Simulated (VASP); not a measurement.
InO, 2 atoms in the cell. It takes space group Amm2 (No. 38, orthorhombic). The conventional cell has a = 4.940 Å, b = 2.714 Å, c = 5.368 Å, α = 90.00°, β = 90.00°, γ = 90.00°. In (site symmetry mm2) has 2 O at 2.49 Å and 6 In at 2.71 to 3.01 Å within 3.3 Å. Within 3.3 Å of O (site symmetry mm2) lie 2 In at 2.49 Å and 6 O at 2.71 to 3.01 Å. The cell was built from a structure type or drawn by symmetry, and may not be a known phase.

| Item | Value |
| --- | --- |
| Program | VASP 6.6.1 |
| Task | relaxation of cell and atoms |
| Functional | PBE |
| Potentials or basis | VASP PAW PBE potentials, release 64 (In_d, O) |
| Cutoff | 600 eV |
| k mesh | 4 × 8 × 8 |
| Occupations | gaussian, width 0.1 eV |
| Spin | collinear spin, ferromagnetic start |
| Starting moments | [0.0, 1.0] μB |
| Dipole correction | no |
| Further INCAR settings | ALGO = Normal; EDIFF = 1e-07; IBRION = 2; EDIFFG = -0.04; NSW = 90; ISIF = 3 |

Potentials or basis: VASP PAW PBE potentials, release 64 (In_d, O).

The run is started by

```sh
$ cat potpaw_PBE.64/In_d/POTCAR potpaw_PBE.64/O/POTCAR > POTCAR
$ mpirun -np 1 vasp_std > vasp.out
```

Hardware: 1 thread of Intel Xeon 8259CL (shared host).

Problem. How long does it take, and how much memory?

Solution. Wall time 65 min on 1 thread of Intel Xeon 8259CL (shared host), peak memory 0.27 GiB. Counts: scf iterations 575, k points 63, ion steps 60.
